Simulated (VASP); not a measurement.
# Be (Cmce) in VASP: a series of runs, part 2 of 2

VASP 6.6.1. Earlier steps stand in the parts before.

**4. Single point, PBEsol**

This run uses another cell than the first one, of 8.33 Å³/atom.

INCAR

```
PREC = Accurate
ENCUT = 600
EDIFF = 1E-6
ISMEAR = 0
SIGMA = 0.1
LREAL = F
LASPH = T
NELM = 120
ALGO = Normal
ISIF = 2
LWAVE = F
LCHARG = F
GGA = PS
NBANDS = 12
GGA_COMPAT = F
```

KPOINTS

```
regular mesh
0
Gamma
  8 8 4
```

POSCAR

```
Be
1.0
    2.1065152295     -1.3922454205      0.0000000000
    2.1065152295      1.3922454205      0.0000000000
    0.0000000000      0.0000000000      5.6793160427
Be
4
Direct
    0.8500000000      0.1500000000      0.1170000000
    0.6500000000      0.3500000000      0.6170000000
    0.1500000000      0.8500000000      0.8830000000
    0.3500000000      0.6500000000      0.3830000000
```

Potentials or basis: VASP PAW PBE potentials, release 64 (Be).

On the command line:

```sh
cat potpaw_PBE.64/Be/POTCAR > POTCAR
mpirun -np 1 vasp_std > vasp.out
```

OUTCAR:

```text
PREC = Accurate
   ENCUT = 600
   EDIFF = 1E-6
   ISMEAR = 0
   LREAL = F
   LASPH = T
   NELM = 120
   ISIF = 2
   GGA = PS

 ion  position               nearest neighbor table
   1  0.850  0.150  0.117-   3 1.57   4 2.05   4 2.05   3 2.36
   2  0.650  0.350  0.617-   4 1.57   3 2.05   3 2.05   4 2.36
   3  0.150  0.850  0.883-   1 1.57   2 2.05   2 2.05   1 2.36
   4  0.350  0.650  0.383-   2 1.57   1 2.05   1 2.05   2 2.36

  LATTYP: Found a base centered orthorhombic cell.
 ALAT       =     2.7844908410
[... 553 lines left out ...]
     11      17.8263      0.00000
     12      18.4295      0.00000

 [... further k-points ...]
[... 5 lines left out ...]
  --------------------------------------------------------------------------------------
  -------------------------------------------------------------------------------------
  Total       -5.8130058      3.0424447     16.6693657      0.0000000      0.0000000      0.0000000
  in kB     -279.5792300    146.3278009    801.7209331      0.0000000      0.0000000      0.0000000
  external PRESSURE =     222.8231680 kB  Pullay stress =       0.0000000 kB

 VOLUME and BASIS-vectors are now :
 -----------------------------------------------------------------------------
  energy-cutoff  :      600.00
  volume of cell :       33.31
      direct lattice vectors                 reciprocal lattice vectors
     2.106515229 -1.392245421  0.000000000     0.237358835 -0.359132085  0.000000000
     2.106515229  1.392245421  0.000000000     0.237358835  0.359132085  0.000000000
     0.000000000  0.000000000  5.679316043     0.000000000  0.000000000  0.176077540

 POSITION                                       TOTAL-FORCE (eV/Angst)
 -----------------------------------------------------------------------------------
      2.10652     -0.97457      0.66448         0.000000      4.817840      4.778213
      2.10652     -0.41767      3.50414         0.000000     -4.817840      4.778213
      2.10652      0.97457      5.01484         0.000000     -4.817840     -4.778213
      2.10652      0.41767      2.17518         0.000000      4.817840     -4.778213
 -----------------------------------------------------------------------------------
    total drift:                                0.000000     -0.000000      0.000000

  FREE ENERGIE OF THE ION-ELECTRON SYSTEM (eV)
  ---------------------------------------------------
  free  energy   TOTEN  =       -10.9197960652 eV

  energy  without entropy=      -10.9121410775  energy(sigma->0) =      -10.91596857
```

OSZICAR:

```text
N       E                     dE             d eps       ncg     rms          rms(c)
DAV:   1     0.491231033589E+01    0.49123E+01   -0.35322E+03  1512   0.625E+02
DAV:   2    -0.106712688594E+02   -0.15584E+02   -0.14654E+02  2020   0.103E+02
DAV:   3    -0.111749205624E+02   -0.50365E+00   -0.49406E+00  1912   0.127E+01
DAV:   4    -0.111767818225E+02   -0.18613E-02   -0.18610E-02  1748   0.981E-01
DAV:   5    -0.111767875843E+02   -0.57618E-05   -0.57613E-05  1928   0.472E-02    0.313E+00
DAV:   6    -0.109827257898E+02    0.19406E+00   -0.16220E-01  1668   0.182E+00    0.167E+00
DAV:   7    -0.109208894724E+02    0.61836E-01   -0.14664E-01  1828   0.161E+00    0.264E-01
DAV:   8    -0.109198381717E+02    0.10513E-02   -0.65421E-03  1688   0.417E-01    0.547E-02
DAV:   9    -0.109198041400E+02    0.34032E-04   -0.29953E-04  1928   0.841E-02    0.177E-02
DAV:  10    -0.109197961185E+02    0.80215E-05   -0.19114E-05  1720   0.212E-02    0.238E-03
DAV:  11    -0.109197960652E+02    0.53281E-07   -0.77110E-07  1068   0.396E-03
   1 F= -.10919796E+02 E0= -.10915969E+02  d E =-.765499E-02
```

stdout:

```text
POSCAR found type information on POSCAR Be
 POSCAR found :  1 types and       4 ions
 scaLAPACK will be used
 -----------------------------------------------------------------------------
|                                                                             |
|                                                                             |
|     You enforced a specific xc type in the INCAR file but a different       |
|     I HOPE YOU KNOW WHAT YOU ARE DOING!                                     |
|                                                                             |
 -----------------------------------------------------------------------------

 LDA part: xc-table for (Slater+PW92), standard interpolation
 POSCAR, INCAR and KPOINTS ok, starting setup
 FFT: planning ... GRIDC
 FFT: planning ... GRID_SOFT
 FFT: planning ... GRID
 WAVECAR not read
 entering main loop
```

Wall time 18 s (1 thread of Intel Xeon (Emerald Rapids), shared host); peak memory 0.16 GiB.

Results:

| Quantity | Value |
| --- | --- |
| Free energy | -10.9198 eV |
| Pressure | 22.3 GPa |
| Largest force | 6.785 eV/Å |
| Band gap on the k mesh | zero (bands 4 and 5 overlap by 3.10 eV) |

Forces on the atoms (eV/Å):
```
Be   0.000  4.818  4.778
Be   0.000 -4.818  4.778
Be   0.000 -4.818 -4.778
Be   0.000  4.818 -4.778
```

Stress tensor (GPa, compression positive):
```
-27.96   0.00   0.00
  0.00  14.63   0.00
  0.00   0.00  80.17
```

Levels at points of the mesh, in eV from the Fermi level:
```
           k point  band 2  band 3  band 4  band 5  band 6  band 7
(0.00, 0.00, 0.00)   -7.49   -7.30    0.22    7.11    7.44    9.71
(0.50, 0.00, 0.00)   -5.69   -3.89   -3.89    0.80    0.80    6.72
(0.50, 0.50, 0.00)   -2.16   -1.70   -0.75   -0.51   -0.14    2.69
(0.00, 0.00, 0.50)   -9.95   -3.29   -3.29    7.92    7.92   11.30
(0.50, 0.00, 0.50)   -5.45   -4.40   -4.40    2.04    2.04    4.69
(0.50, 0.50, 0.50)   -4.66   -1.70   -1.70    1.42    1.42    4.41
```

Caveat: the stress differs along the axes, from -28 to 80 GPa; the PAW data sets were made with another functional, which shifts forces and pressure a little.

**5. The runs side by side**

| task | cell | k mesh | gap on the mesh (eV) | pressure (GPa) | largest force (eV/Å) |
| --- | --- | --- | --- | --- | --- |
| single point | a = 4.175, b = 4.175, c = 3.322 Å, angles 90.0, 90.0, 145.0°, 4 atoms, atomic positions A | 8 × 8 × 6 | none | 57.4 | 8.11 |
| relaxation of cell and atoms | relaxed from a = 4.175, b = 4.175, c = 3.322 Å, angles 90.0, 90.0, 145.0°, 4 atoms, atomic positions A | 8 × 8 × 6 | none | 0.0 | 0.01 |
| single point | a = 2.525, b = 2.525, c = 5.679 Å, angles 90.0, 90.0, 66.9°, 4 atoms, atomic positions B | 8 × 8 × 4 | none | 22.3 | 6.79 |

Alike in all rows: level PBEsol; potentials or basis VASP PAW PBE potentials, release 64 (Be); no spin polarisation; cutoff (eV) 600; smearing gaussian 0.1 eV.

Caveats: the PAW data sets were made with another functional, which shifts forces and pressure a little; the stress differs along the axes, from 46 to 69 GPa (at least some runs); the stress differs along the axes, from -28 to 80 GPa (at least some runs).

Absolute energies hang on the potentials; compare differences alone.
